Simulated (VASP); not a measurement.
# Zn2CrCuS4 (I-42m) in VASP: single point with r2SCAN+U

Aim: the single point of Zn2CrCuS4 with r2SCAN+U.

Program: VASP 6.6.1. These are calculated values, not measurements. Logs are shortened: lines on timing, memory, paths and dates and some standing lists are left out, and cuts for length are marked.

## (1) The cell of the first run

The structure is tetragonal, space group I-42m (No. 121). Conventional cell: a = 5.361 Å, b = 5.361 Å, c = 10.583 Å, α = 90.00°, β = 90.00°, γ = 90.00°. Zn (site symmetry -4) has 4 S at 2.30 Å within 3.0 Å. Within 3.0 Å of Cr (site symmetry -42m) lie 4 S at 2.30 Å. Within 3.1 Å of Cu (site symmetry -42m) lie 4 S at 2.34 Å. S (site symmetry m) has 1 Cr at 2.30 Å and 2 Zn at 2.30 Å and 1 Cu at 2.34 Å within 3.0 Å.

## (2) Single point, r2SCAN+U

File POSCAR:

```
Zn2CrCuS4
1.0
    0.0000000000      5.3606004300      0.0000000000
    5.3606004300      0.0000000000      0.0000000000
    2.6803002100      2.6803002100     -5.2916770100
Zn Cr Cu S
2 1 1 4
Direct
    0.7500000000      0.2500000000      0.5000000000
    0.2500000000      0.7500000000      0.5000000000
    0.0000000000      0.0000000000      0.0000000000
    0.5000000000      0.5000000000      0.0000000000
    0.6274500000      0.6274500000      0.2528800000
    0.3725500000      0.8803300000      0.7471200000
    0.1196700000      0.1196700000      0.2528800000
    0.8803300000      0.3725500000      0.7471200000
```

File INCAR.step1:

```
PREC = Accurate ; ENCUT = 520
ISMEAR = -5 ; SIGMA = 0.1
LREAL = F ; LASPH = T
NELM = 150 ; LMAXMIX = 4
LDAU = T ; LDAUTYPE = 2
LDAUL = -1 2 -1 -1 ; LDAUU = 0 2.84 0 0
LDAUJ = 0 0 0 0 ; GGA = PE
ALGO = Normal ; EDIFF = 1E-4
LWAVE = T ; LCHARG = F
```

File INCAR.step2:

```
PREC = Accurate ; ENCUT = 520
EDIFF = 1E-7 ; ISMEAR = -1
SIGMA = 0.1 ; LREAL = F
LASPH = T ; NELM = 150
ALGO = Normal ; ISIF = 2
LWAVE = F ; LCHARG = F
LMAXMIX = 4 ; LDAU = T
LDAUTYPE = 2 ; LDAUL = -1 2 -1 -1
LDAUU = 0 2.84 0 0 ; LDAUJ = 0 0 0 0
LDAUPRINT = 1 ; METAGGA = R2SCAN
LMIXTAU = T ; LORBIT = 11
ISTART = 1
```

File KPOINTS:

```
Automatic mesh
0
Gamma
  5 5 5
```

Potentials or basis: VASP PAW PBE potentials, release 64 (Zn, Cr_pv, Cu, S).

On the command line:

```bash
cat potpaw_PBE.64/Zn/POTCAR potpaw_PBE.64/Cr_pv/POTCAR potpaw_PBE.64/Cu/POTCAR potpaw_PBE.64/S/POTCAR > POTCAR
cp INCAR.step1 INCAR
mpirun -np 1 vasp_std > vasp.out
cp INCAR.step2 INCAR
mpirun -np 1 vasp_std > vasp.out
```

OUTCAR:

```text
PREC = Accurate
   ENCUT = 520
   EDIFF = 1E-7
   ISMEAR = -1
   LREAL = F
   LASPH = T
   NELM = 150
   ISIF = 2
   METAGGA = R2SCAN
   LORBIT = 11
   ISTART = 1

 ion  position               nearest neighbor table
   1  0.750  0.250  0.500-   8 2.30   7 2.30   5 2.30   6 2.30
   2  0.250  0.750  0.500-   6 2.30   7 2.30   5 2.30   8 2.30
   3  0.000  0.000  0.000-   7 2.30   6 2.30   8 2.30   5 2.30
   4  0.500  0.500  0.000-   5 2.34   6 2.34   8 2.34   7 2.34
   5  0.627  0.627  0.253-   3 2.30   2 2.30   1 2.30   4 2.34
   6  0.373  0.880  0.747-   3 2.30   2 2.30   1 2.30   4 2.34
   7  0.120  0.120  0.253-   3 2.30   2 2.30   1 2.30   4 2.34
   8  0.880  0.373  0.747-   3 2.30   1 2.30   2 2.30   4 2.34

  LATTYP: Found a body centered tetragonal cell.
 ALAT       =     5.3606004300
 C/A-ratio  =     1.9742851866

  Lattice vectors:

 A1 = (  -2.6803002100,   2.6803002200,   5.2916770100)
 A2 = (   2.6803002200,  -2.6803002100,   5.2916770100)
 A3 = (   2.6803002100,   2.6803002100,  -5.2916770100)

Analysis of symmetry for initial positions (statically):
=====================================================================
 Subroutine PRICEL returns:
 Original cell was already a primitive cell.

 Routine SETGRP: Setting up the symmetry group for a
 body centered tetragonal supercell.

 Subroutine GETGRP returns: Found  8 space group operations
 (whereof  8 operations were pure point group operations)
 out of a pool of 16 trial point group operations.

The static configuration has the point symmetry D_2d.

Analysis of symmetry for dynamics (positions and initial velocities):
=====================================================================
 Subroutine PRICEL returns:
 Original cell was already a primitive cell.

 Routine SETGRP: Setting up the symmetry group for a
 body centered tetragonal supercell.

 Subroutine GETGRP returns: Found  8 space group operations
 (whereof  8 operations were pure point group operations)
 out of a pool of 16 trial point group operations.

The dynamic configuration has the point symmetry D_2d.

 Subroutine INISYM returns: Found  8 space group operations
 (whereof  8 operations are pure point group operations),
 and found     1 'primitive' translations
[... 167 lines left out ...]
  o =  0.2028  v = -0.0000 -0.6431  0.0000 -0.7657  0.0000  0.0000  0.0000  0.0000  0.0000  0.0000      0.0000  0.0000  0.0000  0.0000  0.0000  0.0000  0.0000  0.0000  0.0000  0.0000
  o =  0.2028  v =  0.0000  0.0000  0.0000  0.0000  0.0000 -0.0000 -0.6431  0.0000 -0.7657  0.0000      0.0000  0.0000  0.0000  0.0000  0.0000  0.0000  0.0000  0.0000  0.0000  0.0000
  o =  0.6168  v =  0.0000  0.0000  1.0000  0.0000  0.0000  0.0000  0.0000  0.0000  0.0000  0.0000      0.0000  0.0000  0.0000  0.0000  0.0000  0.0000  0.0000  0.0000  0.0000  0.0000
  o =  0.6168  v =  0.0000  0.0000  0.0000  0.0000  0.0000  0.0000  0.0000  1.0000  0.0000  0.0000      0.0000  0.0000  0.0000  0.0000  0.0000  0.0000  0.0000  0.0000  0.0000  0.0000
  o =  0.8747  v =  0.0000  0.0000  0.0000  0.0000  0.0000 -0.0000 -0.0000 -0.0000  0.0000  1.0000      0.0000  0.0000  0.0000  0.0000  0.0000  0.0000  0.0000  0.0000  0.0000  0.0000
  o =  0.8747  v = -0.0000 -0.0000 -0.0000  0.0000  1.0000  0.0000  0.0000  0.0000  0.0000  0.0000      0.0000  0.0000  0.0000  0.0000  0.0000  0.0000  0.0000  0.0000  0.0000  0.0000

 number of electron      71.0000011 magnetization

 Free energy of the ion-electron system (eV)
  ---------------------------------------------------
  ext. energy  EPLUGINS =         0.00000000
  ---------------------------------------------------
  free energy    TOTEN  =       -77.68082380 eV

  energy without entropy =      -77.56562633  energy(sigma->0) =      -77.62322506

 E-fermi :   3.7152     XC(G=0): -10.5009

 val. band max:        3.7093415870   @ k =  -0.2000  -0.2000   0.2000
 cond. band min:       3.7486123127   @ k =  -0.4000   0.2000   0.0000
 fundamental gap:      0.0392707257
 Fermi energy:         3.7152384394

 k-point     1 :       0.0000    0.0000    0.0000
  band No.  band energies     occupation
      1     -41.0634      2.00000
      2     -40.6173      2.00000
      3     -40.6173      2.00000
      4     -10.8193      2.00000
      5      -9.5255      2.00000
      6      -9.5255      2.00000
[... 799 lines left out ...]
     41       8.3156      0.00000
     42       8.3767      0.00000

------------------------ aborting loop because EDIFF is reached ----------------------------------------

  FORCE on cell =-STRESS in cart. coord.  units (eV):
  Direction    XX          YY          ZZ          XY          YZ          ZX
  --------------------------------------------------------------------------------------
  -------------------------------------------------------------------------------------
  Total       -0.7113759     -0.7113759      0.3911343      0.0000000      0.0000000      0.0000000
  in kB       -7.4953091     -7.4953091      4.1211297      0.0000000      0.0000000      0.0000000
  external PRESSURE =      -3.6231629 kB  Pullay stress =       0.0000000 kB

 VOLUME and BASIS-vectors are now :
 -----------------------------------------------------------------------------
  energy-cutoff  :      520.00
  volume of cell :      152.06
      direct lattice vectors                 reciprocal lattice vectors
     0.000000000  5.360600430  0.000000000     0.000000000  0.186546267  0.094488004
     5.360600430  0.000000000  0.000000000     0.186546267  0.000000000  0.094488004
     2.680300210  2.680300210 -5.291677010     0.000000000  0.000000000 -0.188976009

 POSITION                                       TOTAL-FORCE (eV/Angst)
 -----------------------------------------------------------------------------------
      2.68030      5.36060     -2.64584        -0.000000     -0.000000      0.000000
      5.36060      2.68030     -2.64584         0.000000     -0.000000      0.000000
      0.00000      0.00000      0.00000         0.000000      0.000000      0.000000
      2.68030      2.68030      0.00000        -0.000000      0.000000      0.000000
      4.04130      4.04130     -1.33816         0.003815      0.003815      0.575191
      6.72160      3.99960     -3.95352         0.003815     -0.003815     -0.575191
      1.31930      1.31930     -1.33816        -0.003815     -0.003815      0.575191
      3.99960      6.72160     -3.95352        -0.003815      0.003815     -0.575191
 -----------------------------------------------------------------------------------
    total drift:                               -0.000402     -0.000402     -0.000353

  FREE ENERGIE OF THE ION-ELECTRON SYSTEM (eV)
  ---------------------------------------------------
  free  energy   TOTEN  =       -77.6808238006 eV

  energy  without entropy=      -77.5656263262  energy(sigma->0) =      -77.62322506

 total charge

# of ion       s       p       d       tot
------------------------------------------
    1        0.523   0.515   9.816  10.855
    2        0.523   0.515   9.816  10.855
    3        0.458   6.248   4.090  10.796
    4        0.361   0.345   9.245   9.951
    5        1.306   2.461   0.000   3.767
    6        1.306   2.461   0.000   3.767
    7        1.306   2.461   0.000   3.767
    8        1.306   2.461   0.000   3.767
--------------------------------------------------
tot          7.088  17.469  32.967  57.523
```

OUTCAR.step1:

```text
PREC = Accurate
   ENCUT = 520
   ISMEAR = -5
   LREAL = F
   LASPH = T
[... 1051 lines left out ...]
      4.04130      4.04130     -1.33816         0.086999      0.086999      0.712961
      6.72160      3.99960     -3.95352         0.086999     -0.086999     -0.712961
      1.31930      1.31930     -1.33816        -0.086999     -0.086999      0.712961
      3.99960      6.72160     -3.95352        -0.086999      0.086999     -0.712961
 -----------------------------------------------------------------------------------
    total drift:                               -0.000031     -0.000031     -0.000018

  FREE ENERGIE OF THE ION-ELECTRON SYSTEM (eV)
  ---------------------------------------------------
  free  energy   TOTEN  =       -32.6833299387 eV

  energy  without entropy=      -32.6833299387  energy(sigma->0) =      -32.68332994
```

OSZICAR.step1:

```text
N       E                     dE             d eps       ncg     rms          rms(c)
DAV:   1     0.670688318846E+03    0.67069E+03   -0.33165E+04  1544   0.195E+03
DAV:   2     0.594611208122E+02   -0.61123E+03   -0.59826E+03  1516   0.479E+02
DAV:   3    -0.303638825454E+02   -0.89825E+02   -0.88027E+02  1994   0.180E+02
DAV:   4    -0.357982082925E+02   -0.54343E+01   -0.54083E+01  2072   0.446E+01
DAV:   5    -0.360222590278E+02   -0.22405E+00   -0.22378E+00  2136   0.858E+00    0.201E+01
DAV:   6    -0.393088968402E+02   -0.32866E+01   -0.72057E+01  2286   0.867E+01    0.319E+01
DAV:   7    -0.330320463070E+02    0.62769E+01   -0.44676E+01  2004   0.768E+01    0.132E+01
DAV:   8    -0.324685120581E+02    0.56353E+00   -0.79415E+00  2232   0.575E+01    0.795E+00
DAV:   9    -0.326114277178E+02   -0.14292E+00   -0.17837E+00  2014   0.105E+01    0.219E+00
DAV:  10    -0.326544433838E+02   -0.43016E-01   -0.20828E-01  2432   0.596E+00    0.123E+00
DAV:  11    -0.326789587804E+02   -0.24515E-01   -0.54993E-02  2152   0.252E+00    0.671E-01
DAV:  12    -0.326846818286E+02   -0.57230E-02   -0.36123E-02  2048   0.357E+00    0.447E-01
DAV:  13    -0.326831655510E+02    0.15163E-02   -0.83720E-03  2224   0.191E+00    0.126E-01
DAV:  14    -0.326833499868E+02   -0.18444E-03   -0.16690E-03  1880   0.541E-01    0.978E-02
DAV:  15    -0.326833299387E+02    0.20048E-04   -0.46118E-04  1334   0.398E-01
   1 F= -.32683330E+02 E0= -.32683330E+02  d E =0.000000E+00
```

Wall time 12 min (1 thread of Intel Xeon Platinum 8488C (Sapphire Rapids), shared host); peak memory 0.37 GiB.

What came out:

```
Free energy                                           : -77.6808 eV
Pressure                                              : -0.4 GPa
Largest force                                         : 0.575 eV/Å
Band gap on the k mesh                                : zero (an odd number of electrons rules out a gap without spin polarisation)
Valence electrons inside the program's atomic spheres : Zn 10.86; Cr 10.80; Cu 9.95; S 3.77
```

Forces in eV/Å, atoms in the order of the input:
```
Zn   0.000  0.000  0.000
Zn   0.000  0.000  0.000
Cr   0.000  0.000  0.000
Cu   0.000  0.000  0.000
S    0.004  0.004  0.575
S    0.004 -0.004 -0.575
S   -0.004 -0.004  0.575
S   -0.004  0.004 -0.575
```

Eigenvalues of the final occupation matrices:
```tsv
site	spin	trace	eigenvalues
site 3 d	1	2.06	0.16 0.20 0.20 0.62 0.87
site 3 d	2	2.06	0.16 0.20 0.20 0.62 0.87
```

Caveat: the PAW data sets were made with another functional, which shifts forces and pressure a little; the run has no spin polarisation; U without spin polarisation on a metal has little footing. Spin polarisation is off, so any magnetic state and its effect on volume and gap are missing.

The gap in the log of VASP goes by the Fermi energy; the results here count the filled bands.